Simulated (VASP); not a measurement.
# NaSc2O3 (P6/mmm) in VASP: notebook

The runs below take NaSc2O3 through single point, with PBE, PBEsol.

All numbers are computed with VASP 6.6.1; they aren't measurements. Logs are shortened: lines on timing, memory, paths and dates and some standing lists are left out, and cuts for length are marked.

**1. The cell of the first run**

It takes space group P6/mmm (No. 191, hexagonal). Conventional cell: a = 6.032 Å, b = 6.032 Å, c = 3.148 Å, α = 90.00°, β = 90.00°, γ = 120.00°. Within 4.1 Å of Na (site symmetry 6/mmm) lie 2 Na at 3.15 Å and 12 O at 3.40 Å and 6 Sc at 3.48 Å. Sc (site symmetry -6m2) has 6 O at 2.35 Å and 2 Sc at 3.15 Å within 3.2 Å. O (site symmetry mmm) has 4 Sc at 2.35 Å and 6 O at 3.02 to 3.15 Å within 3.2 Å.

The cell was generated, and may not be a known phase.

**2. Single point, PBE**

Contents of INCAR:

```
PREC = Accurate
ENCUT = 600
EDIFF = 1E-6
ISMEAR = 0
SIGMA = 0.1
LREAL = F
LASPH = T
NELM = 120
ALGO = Normal
ISIF = 2
LWAVE = F
LCHARG = F
GGA = PE
NBANDS = 32
GGA_COMPAT = F
```

Contents of KPOINTS:

```
regular mesh
0
Gamma
  3 3 6
```

Contents of POSCAR:

```
NaSc2O3
1.0
    6.0324712100      0.0000000000      0.0000000000
   -3.0162356000      5.2242733100      0.0000000000
    0.0000000000      0.0000000000      3.1477542600
Na Sc O
1 2 3
Direct
    0.0000000000      0.0000000000      0.5000000000
    0.3333333300      0.6666666700      0.5000000000
    0.6666666700      0.3333333300      0.5000000000
    0.5000000000      0.5000000000      0.0000000000
    0.0000000000      0.5000000000      0.0000000000
    0.5000000000      0.0000000000      0.0000000000
```

Potentials or basis: VASP PAW PBE potentials, release 64 (Na_pv, Sc_sv, O).

Run with:

```bash
cat potpaw_PBE.64/Na_pv/POTCAR potpaw_PBE.64/Sc_sv/POTCAR potpaw_PBE.64/O/POTCAR > POTCAR
mpirun -np 1 vasp_std > vasp.out
```

OUTCAR:

```text
PREC = Accurate
   ENCUT = 600
   EDIFF = 1E-6
   ISMEAR = 0
   LREAL = F
   LASPH = T
   NELM = 120
   ISIF = 2
   GGA = PE

 ion  position               nearest neighbor table
   1  0.000  0.000  0.500-
   2  0.333  0.667  0.500-   6 2.35   6 2.35   5 2.35   5 2.35   4 2.35   4 2.35
   3  0.667  0.333  0.500-   6 2.35   6 2.35   5 2.35   5 2.35   4 2.35   4 2.35
   4  0.500  0.500  0.000-   2 2.35   3 2.35   2 2.35   3 2.35
   5  0.000  0.500  0.000-   2 2.35   3 2.35   2 2.35   3 2.35
   6  0.500  0.000  0.000-   2 2.35   3 2.35   2 2.35   3 2.35

  LATTYP: Found a hexagonal cell.
 ALAT       =     6.0324712100
 C/A-ratio  =     0.5218017874

  Lattice vectors:

 A1 = (   6.0324712100,   0.0000000000,   0.0000000000)
 A2 = (  -3.0162356000,   5.2242733100,   0.0000000000)
 A3 = (   0.0000000000,   0.0000000000,   3.1477542600)

Analysis of symmetry for initial positions (statically):
=====================================================================
 Subroutine PRICEL returns:
 Original cell was already a primitive cell.

 Routine SETGRP: Setting up the symmetry group for a
 hexagonal supercell.

 Subroutine GETGRP returns: Found 24 space group operations
 (whereof 24 operations were pure point group operations)
 out of a pool of 24 trial point group operations.

The static configuration has the point symmetry D_6h.

Analysis of symmetry for dynamics (positions and initial velocities):
=====================================================================
 Subroutine PRICEL returns:
 Original cell was already a primitive cell.

 Routine SETGRP: Setting up the symmetry group for a
 hexagonal supercell.

 Subroutine GETGRP returns: Found 24 space group operations
 (whereof 24 operations were pure point group operations)
 out of a pool of 24 trial point group operations.

The dynamic configuration has the point symmetry D_6h.

 Subroutine INISYM returns: Found 24 space group operations
 (whereof 24 operations are pure point group operations),
 and found     1 'primitive' translations

----------------------------------------------------------------------------------------

                                     Primitive cell

  volume of cell :      99.2024

  direct lattice vectors                    reciprocal lattice vectors
     6.032471210  0.000000000  0.000000000     0.165769544  0.095707091  0.000000000
    -3.016235600  5.224273310  0.000000000     0.000000000  0.191414182  0.000000000
     0.000000000  0.000000000  3.147754260     0.000000000  0.000000000  0.317686807

  length of vectors
     6.032471210  6.032471203  3.147754260     0.191414181  0.191414182  0.317686807

  position of ions in fractional coordinates (direct lattice)
     0.000000000  0.000000000  0.500000000
     0.333333330  0.666666670  0.500000000
     0.666666670  0.333333330  0.500000000
     0.500000000  0.500000000  0.000000000
     0.000000000  0.500000000  0.000000000
     0.500000000  0.000000000  0.000000000

  ion indices of the primitive-cell ions
   primitive index   ion index
                 1           1
                 2           2
                 3           3
                 4           4
                 5           5
                 6           6

----------------------------------------------------------------------------------------

 KPOINTS: regular mesh

Automatic generation of k-mesh.
 Grid dimensions read from file:
 generate k-points for:    3    3    6

 Generating k-lattice:

  Cartesian coordinates                     Fractional coordinates (reciprocal lattice)
     0.055256515  0.031902364  0.000000000     0.333333333  0.000000000  0.000000000
     0.000000000  0.063804727  0.000000000     0.000000000  0.333333333  0.000000000
     0.000000000  0.000000000  0.052947801     0.000000000  0.000000000  0.166666667

  Length of vectors
     0.063804727  0.063804727  0.052947801

  Shift w.r.t. Gamma in fractional coordinates (k-lattice)
     0.000000000  0.000000000  0.000000000

 Subroutine IBZKPT returns following result:
 ===========================================

 Found     12 irreducible k-points:

 Following reciprocal coordinates:
            Coordinates               Weight
  0.000000  0.000000  0.000000      1.000000
  0.333333  0.000000  0.000000      6.000000
  0.333333  0.333333  0.000000      2.000000
  0.000000  0.000000  0.166667      2.000000
  0.333333  0.000000  0.166667     12.000000
  0.333333  0.333333  0.166667      4.000000
  0.000000  0.000000  0.333333      2.000000
  0.333333  0.000000  0.333333     12.000000
  0.333333  0.333333  0.333333      4.000000
  0.000000  0.000000  0.500000      1.000000
  0.333333  0.000000  0.500000      6.000000
  0.333333  0.333333  0.500000      2.000000
   k-points           NKPTS =     12   k-points in BZ     NKDIM =     12   number of bands    NBANDS=     32
   number of dos      NEDOS =    301   number of ions     NIONS =      6
   total plane-waves  NPLWV =  64512
   dimension x,y,z NGX =    48 NGY =   48 NGZ =   28
   dimension x,y,z NGXF=    96 NGYF=   96 NGZF=   56
   ions per type =               1   2   3
   NGX,Y,Z   is equivalent  to a cutoff of  13.23, 13.23, 14.79 a.u.
   NGXF,Y,Z  is equivalent  to a cutoff of  26.46, 26.46, 29.58 a.u.
 SYSTEM =  unknown system
   PREC   = accura    normal or accurate (medium, high low for compatibility)
   ISTART =      0    job   : 0-new  1-cont  2-samecut
   ICHARG =      2    charge: 1-file 2-atom 10-const
   ISPIN  =      1    spin polarized calculation?
   LNONCOLLINEAR =      F non collinear calculations
   LSORBIT =      F    spin-orbit coupling
   LASPH  =      T    aspherical Exc in radial PAW
   ENCUT  =  600.0 eV  44.10 Ry    6.64 a.u.  12.05 12.05  6.29*2*pi/ulx,y,z
   NELM   =    120;   NELMIN=  2; NELMDL= -5     # of ELM steps
   EDIFF  = 0.1E-05   stopping-criterion for ELM
   LREAL  =      F    real-space projection
   EDIFFG = 0.1E-04   stopping-criterion for IOM
   NSW    =      0    number of steps for IOM
   IBRION =     -1    ionic relax: 0-MD 1-quasi-New 2-CG
   NFREE  =      0    steps in history (QN), initial steepest desc. (CG)
   ISIF   =      2    stress and relaxation
   ISYM   =      2    0-nonsym 1-usesym 2-fastsym
   POTIM  = 0.5000    time-step for ionic-motion
   TEBEG  =    0.0;   TEEND  =   0.0 temperature during run
   PSTRESS=    0.0 pullay stress
   NELECT =      47.0000    total number of electrons
   NUPDOWN=      -1.0000    fix difference up-down
   EMIN   =  10.00;   EMAX   =-10.00  energy-range for DOS
   EFERMI =   0.00;   METHOD = LEGACY
   ISMEAR =     0;   SIGMA  =   0.10  broadening in eV -4-tet -1-fermi 0-gaus
   EFERMI_NEDOS =   21; number of points for ismear=-14 and -15
   IALGO  =     38    algorithm
   IMIX   =      4    mixing-type and parameters
     AMIX     =   0.40;   BMIX     =  1.00
     AMIX_MAG =   1.60;   BMIX_MAG =  1.00
  volume/ion in A,a.u.               =      16.53       111.58
  Fermi-wavevector in a.u.,A,eV,Ry     =   1.276243  2.411750 22.161127  1.628797
  Thomas-Fermi vector in A             =   2.408910
   LORBIT       =      0    0 simple, 1 ext, 2 COOP (PROOUT), +10 PAW based schemes
   GGA     = PE    functional components
   LHFCALC =     F    Hartree Fock is set to
   AEXX    =    0.0000 exact exchange contribution
   IVDW    =     0    specifies the selected vdW correction
   LEPSILON=     F    determine dielectric tensor
   LRPA    =     F    only Hartree local field effects (RPA)
 non-spin polarized calculation
 Gauss-broadening in eV      SIGMA  =   0.10
  energy-cutoff  :      600.00
  volume of cell :       99.20
 maximum number of plane-waves:      3349
   NGX = 25   NGY = 25   NGZ = 13

 number of electron      47.0000006 magnetization

 Free energy of the ion-electron system (eV)
  ---------------------------------------------------
  ext. energy  EPLUGINS =         0.00000000
  ---------------------------------------------------
  free energy    TOTEN  =       -43.29710089 eV

  energy without entropy =      -43.28416480  energy(sigma->0) =      -43.29063285

 E-fermi :   3.8720     XC(G=0):  -9.3163

 val. band max:        3.8590465871   @ k =   0.0000   0.0000   0.0000
 cond. band min:       3.8753720737   @ k =   0.3333   0.0000   0.5000
 fundamental gap:      0.0163254866
 Fermi energy:         3.8720099125

 k-point     1 :       0.0000    0.0000    0.0000
  band No.  band energies     occupation
      1     -47.3447      2.00000
      2     -47.3301      2.00000
      3     -26.0524      2.00000
      4     -26.0524      2.00000
      5     -25.9385      2.00000
      6     -25.9385      2.00000
[... 24 lines left out ...]
     31       5.5867      0.00000
     32       5.5867      0.00000

 k-point     2 :       0.3333    0.0000    0.0000
  band No.  band energies     occupation
      1     -47.3416      2.00000
      2     -47.3332      2.00000
      3     -26.0568      2.00000
      4     -26.0314      2.00000
      5     -25.9601      2.00000
      6     -25.9340      2.00000
[... 24 lines left out ...]
     31       5.5316      0.00000
     32       5.8544      0.00000

 k-point     3 :       0.3333    0.3333    0.0000
  band No.  band energies     occupation
      1     -47.3374      2.00000
      2     -47.3374      2.00000
      3     -26.0609      2.00000
      4     -25.9961      2.00000
      5     -25.9961      2.00000
      6     -25.9298      2.00000
[... 24 lines left out ...]
     31       5.5713      0.00000
     32       6.2953      0.00000

 k-point     4 :       0.0000    0.0000    0.1667
  band No.  band energies     occupation
      1     -47.3370      2.00000
      2     -47.3227      2.00000
      3     -26.0347      2.00000
      4     -26.0347      2.00000
      5     -25.9290      2.00000
      6     -25.9290      2.00000
[... 24 lines left out ...]
     31       5.9532      0.00000
     32       5.9535      0.00000

 k-point     5 :       0.3333    0.0000    0.1667
  band No.  band energies     occupation
      1     -47.3340      2.00000
      2     -47.3257      2.00000
      3     -26.0390      2.00000
      4     -26.0156      2.00000
      5     -25.9493      2.00000
      6     -25.9247      2.00000
[... 24 lines left out ...]
     31       5.8904      0.00000
     32       6.0441      0.00000

 k-point     6 :       0.3333    0.3333    0.1667
  band No.  band energies     occupation
      1     -47.3299      2.00000
      2     -47.3299      2.00000
      3     -26.0429      2.00000
      4     -25.9828      2.00000
      5     -25.9828      2.00000
      6     -25.9207      2.00000
[... 24 lines left out ...]
     31       5.8805      0.00000
     32       5.8805      0.00000

 k-point     7 :       0.0000    0.0000    0.3333
  band No.  band energies     occupation
      1     -47.3214      2.00000
      2     -47.3079      2.00000
      3     -25.9991      2.00000
      4     -25.9991      2.00000
      5     -25.9116      2.00000
      6     -25.9099      2.00000
[... 24 lines left out ...]
     31       5.7368      0.00000
     32       6.0098      0.00000

 k-point     8 :       0.3333    0.0000    0.3333
  band No.  band energies     occupation
      1     -47.3186      2.00000
      2     -47.3108      2.00000
      3     -26.0030      2.00000
      4     -25.9834      2.00000
      5     -25.9287      2.00000
      6     -25.9060      2.00000
[... 24 lines left out ...]
     31       5.9590      0.00000
     32       5.9924      0.00000

 k-point     9 :       0.3333    0.3333    0.3333
  band No.  band energies     occupation
      1     -47.3147      2.00000
      2     -47.3147      2.00000
      3     -26.0066      2.00000
      4     -25.9562      2.00000
      5     -25.9562      2.00000
      6     -25.9023      2.00000
[... 24 lines left out ...]
     31       5.9838      0.00000
     32       5.9838      0.00000

 k-point    10 :       0.0000    0.0000    0.5000
  band No.  band energies     occupation
      1     -47.3137      2.00000
      2     -47.3005      2.00000
      3     -25.9974      2.00000
      4     -25.9811      2.00000
      5     -25.9811      2.00000
      6     -25.9171      2.00000
[... 24 lines left out ...]
     31       6.2684      0.00000
     32       6.4803      0.00000

 k-point    11 :       0.3333    0.0000    0.5000
  band No.  band energies     occupation
      1     -47.3109      2.00000
      2     -47.3033      2.00000
      3     -25.9848      2.00000
      4     -25.9805      2.00000
      5     -25.9665      2.00000
      6     -25.9342      2.00000
[... 24 lines left out ...]
     31       6.1401      0.00000
     32       6.6489      0.00000

 k-point    12 :       0.3333    0.3333    0.5000
  band No.  band energies     occupation
      1     -47.3071      2.00000
      2     -47.3071      2.00000
      3     -25.9882      2.00000
      4     -25.9574      2.00000
      5     -25.9574      2.00000
      6     -25.9409      2.00000
[... 24 lines left out ...]
     31       6.2335      0.00000
     32       6.2335      0.00000

------------------------ aborting loop because EDIFF is reached ----------------------------------------

  FORCE on cell =-STRESS in cart. coord.  units (eV):
  Direction    XX          YY          ZZ          XY          YZ          ZX
  --------------------------------------------------------------------------------------
  -------------------------------------------------------------------------------------
  Total       -8.9554479     -8.9554479    -16.7365206     -0.0000000      0.0000000      0.0000000
  in kB     -144.6358412   -144.6358409   -270.3048216     -0.0000001      0.0000000      0.0000000
  external PRESSURE =    -186.5255012 kB  Pullay stress =       0.0000000 kB

 VOLUME and BASIS-vectors are now :
 -----------------------------------------------------------------------------
  energy-cutoff  :      600.00
  volume of cell :       99.20
      direct lattice vectors                 reciprocal lattice vectors
     6.032471210  0.000000000  0.000000000     0.165769544  0.095707091  0.000000000
    -3.016235600  5.224273310  0.000000000     0.000000000  0.191414182  0.000000000
     0.000000000  0.000000000  3.147754260     0.000000000  0.000000000  0.317686807

 POSITION                                       TOTAL-FORCE (eV/Angst)
 -----------------------------------------------------------------------------------
      0.00000      0.00000      1.57388        -0.000000      0.000000      0.000000
     -0.00000      3.48285      1.57388        -0.000000      0.000000      0.000000
      3.01624      1.74142      1.57388         0.000000      0.000000      0.000000
      1.50812      2.61214      0.00000        -0.000000      0.000000      0.000000
     -1.50812      2.61214      0.00000        -0.000000      0.000000      0.000000
      3.01624      0.00000      0.00000        -0.000000      0.000000      0.000000
 -----------------------------------------------------------------------------------
    total drift:                               -0.000000      0.000000      0.000000

  FREE ENERGIE OF THE ION-ELECTRON SYSTEM (eV)
  ---------------------------------------------------
  free  energy   TOTEN  =       -43.2971008942 eV

  energy  without entropy=      -43.2841648019  energy(sigma->0) =      -43.29063285
```

It took 59 s on 1 thread of Intel Xeon 8481C, shared host; peak memory 0.26 GiB.

Results:

| Item | Value |
| --- | --- |
| Free energy | -43.2971 eV |
| Pressure | -18.7 GPa |
| Band gap on the k mesh | zero (an odd number of electrons rules out a gap without spin polarisation) |

Levels at points of the mesh, in eV from the Fermi level:
```csv
k point,band 21,band 22,band 23,band 24,band 25,band 26
"(0.00, 0.00, 0.00)",-3.56,-3.56,-2.98,-1.89,-0.01,0.85
"(0.00, 0.00, 0.50)",-3.32,-3.32,-2.72,0.28,0.28,1.45
```

Caveat: the k points lie up to 0.40 Å⁻¹ apart, too coarse for converged energies and pressures of a metal; an odd number of electrons without spin polarisation forces a metal; a magnetic or distorted state may lie lower.

**3. Single point, PBEsol**

This run uses another cell than the first one, of 13.05 Å³/atom.

Contents of INCAR:

```
PREC = Accurate
ENCUT = 600
EDIFF = 1E-6
ISMEAR = 0
SIGMA = 0.1
LREAL = False
LASPH = True
NELM = 120
ALGO = Normal
ISIF = 2
LWAVE = False
LCHARG = False
GGA = PS
NBANDS = 32
GGA_COMPAT = False
```

Contents of KPOINTS:

```
Automatic mesh
0
Gamma
  9 9 14
```

Contents of POSCAR:

```
NaSc2O3
1.0
    5.6217596909      0.0000000000      0.0000000000
   -2.8108798455      4.8685867063      0.0000000000
    0.0000000000      0.0000000000      2.8603279363
Na Sc O
1 2 3
Direct
    0.0000000000      0.0000000000      0.5000000000
    0.3333333333      0.6666666667      0.5000000000
    0.6666666667      0.3333333333      0.5000000000
    0.5000000000      0.5000000000      0.0000000000
    0.0000000000      0.5000000000      0.0000000000
    0.5000000000      0.0000000000      0.0000000000
```

Potentials or basis: VASP PAW PBE potentials, release 64 (Na_pv, Sc_sv, O).

Run with:

```bash
cat potpaw_PBE.64/Na_pv/POTCAR potpaw_PBE.64/Sc_sv/POTCAR potpaw_PBE.64/O/POTCAR > POTCAR
mpirun -np 1 vasp_std > vasp.out
```

It took 4.7 min on 1 thread of Intel Xeon 8481C, shared host; peak memory 0.4 GiB.

The run converged. Its results:

| Quantity | Value |
| --- | --- |
| Free energy | -46.7873 eV |
| Pressure | -3.9 GPa |
| Band gap on the k mesh | zero (an odd number of electrons rules out a gap without spin polarisation) |

Stress tensor (GPa, compression positive):
```
-3.74  0.00  0.00
 0.00 -3.74  0.00
 0.00  0.00 -4.22
```

Levels at points of the mesh, in eV from the Fermi level:
| k point | band 21 | band 22 | band 23 | band 24 | band 25 | band 26 | band 27 | band 28 |
| --- | --- | --- | --- | --- | --- | --- | --- | --- |
| (0.00, 0.00, 0.00) | -4.41 | -4.08 | -3.87 | -2.46 | -0.13 | 1.22 | 1.22 | 1.91 |
| (0.00, 0.00, 0.50) | -4.27 | -4.27 | -3.46 | 0.32 | 0.32 | 2.15 | 2.15 | 2.27 |

Caveat: the cell stands under tension; the PAW data sets were made with another functional, which shifts forces and pressure a little; an odd number of electrons without spin polarisation forces a metal; a magnetic or distorted state may lie lower.
